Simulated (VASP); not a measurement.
Here is a VASP 6.6.1 calculation.

The input INCAR:

```
SYSTEM = Cl
PREC = Accurate
ENCUT = 500
EDIFF = 1E-7
ISMEAR = -1
SIGMA = 0.1
LREAL = .FALSE.
LASPH = .TRUE.
NELM = 120
ALGO = Normal
ISIF = 3
LWAVE = .FALSE.
LCHARG = .FALSE.
GGA = CA
IBRION = 2
NSW = 32
EDIFFG = -0.005
PSTRESS = 810.0
GGA_COMPAT = .FALSE.
NELMIN = 4
```

Contents of KPOINTS:

```
Automatic mesh
0
G
  16 16 9
  0 0 0
```

POSCAR

```
Cl
1.0
    2.4192906059      0.0000000000      0.0000000000
   -1.2096453030      2.0951671239      0.0000000000
    0.0000000000      0.0000000000      4.4498387278
Cl
2
Direct
    0.3333333333      0.6666666667      0.2500000000
    0.6666666667      0.3333333333      0.7500000000
```

Potentials or basis: VASP PAW LDA potentials, release 64 (Cl).

Run with:

```bash
$ cat potpaw_LDA.64/Cl/POTCAR > POTCAR
$ mpirun -np 1 vasp_std > vasp.out
```

Estimate the relaxed volume.

11.27 Å³/atom.

Predict the relaxed cell.

a = 2.417 Å, b = 2.417 Å, c = 4.453 Å, α = 90.00°, β = 90.00°, γ = 120.00°.

Predict the band gap on the k mesh.

zero (bands 7 and 8 overlap by 6.17 eV).

The path:
```
step  energy change (eV)  largest force (eV/Å)  pressure (GPa)  volume (Å³)
   1              0.0000                0.0000           80.59        22.56
   2              0.0483                0.0000           82.05        22.46
   3              0.0144                0.0000           81.02        22.53
   4              0.0147                0.0000           81.04        22.53
   5              0.0137                0.0000           81.02        22.53
   6              0.0124                0.0000           81.01        22.53
```

Caveat: the cell is relaxed towards a set pressure, so the run minimises the enthalpy, not the energy.

Run time: the LDA cell relaxation behind this (2 atoms in its input) needed 60 s of wall time on one MPI rank of Intel Xeon 8481C. The host was shared, so the time is rough.
